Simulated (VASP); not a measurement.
Wanted: the native input for a VASP 6.6.1 run.

| Item | Value |
| --- | --- |
| Task | single point |
| Functional | PBE |
| Potentials or basis | VASP PAW PBE potentials, release 64 (Sc_sv, Si, N) |
| Cutoff | 520 eV |
| k mesh | 6 × 6 × 2 |
| Occupations | gaussian, width 0.1 eV |
| Spin | collinear spin, ferromagnetic start |
| Starting moments | [0.0, 0.0, 0.0, 0.0, 0.0, 1.0] μB |
| Dipole correction | no |
| Further INCAR settings | ALGO = Normal; EDIFF = 1e-06; NBANDS = 40 |

The structure of Sc4SiN lies in POSCAR:

```
Sc4SiN
1.0
    3.0911352000      0.0000000000      0.0000000000
    0.0000000000      3.0911352000      0.0000000000
    0.0000000000      0.0000000000     10.8109279300
Sc Si N
4 1 1
Direct
    0.5000000000      0.5000000000      0.1703388400
    0.0000000000      0.0000000000      0.6526067300
    0.0000000000      0.0000000000      0.3473932700
    0.5000000000      0.5000000000      0.8296611600
    0.5000000000      0.5000000000      0.5000000000
    0.0000000000      0.0000000000      0.0000000000
```

The cell was generated, and may not be a known phase.

These files were run (other wordings do the same):

INCAR

```
SYSTEM = Sc4SiN
PREC = Accurate
ENCUT = 520
EDIFF = 1E-6
ISMEAR = 0
SIGMA = 0.1
LREAL = .FALSE.
LASPH = .TRUE.
NELM = 150
ALGO = Normal
ISIF = 2
LWAVE = .FALSE.
LCHARG = .FALSE.
ISPIN = 2
MAGMOM = 0 0 0 0 0 1
LORBIT = 11
LMAXMIX = 4
GGA = PE
NBANDS = 40
```

KPOINTS

```
regular mesh
0
G
  6 6 2
  0 0 0
```

Potentials or basis: VASP PAW PBE potentials, release 64 (Sc_sv, Si, N).

Command:

```console
$ cat potpaw_PBE.64/Sc_sv/POTCAR potpaw_PBE.64/Si/POTCAR potpaw_PBE.64/N/POTCAR > POTCAR
$ mpirun -np 1 vasp_std > vasp.out
```

Results of the run:

```
Pressure                                              : 6.3 GPa
Largest force                                         : 4.450 eV/Å
Net moment                                            : 0.25 μB per cell
Site moments                                          : Sc +0.06, +0.05 (each value once); Si -0.00; N -0.04 μB
Valence electrons inside the program's atomic spheres : Sc 9.45, 9.75 (each value once); Si 1.67; N 3.39
```

Caveat: the stress differs along the axes, from 2 to 8 GPa; a moment this small can come from the mesh or the smearing; forces of over 1 eV/Å act on the atoms, so gaps and moduli don't describe the material at rest.

Wall time 4.3 min on 1 thread of Intel(R) Xeon(R) Platinum 8259CL CPU @ 2.50GHz (Skylake/Cascade Lake) (shared host), peak memory 0.3 GiB.
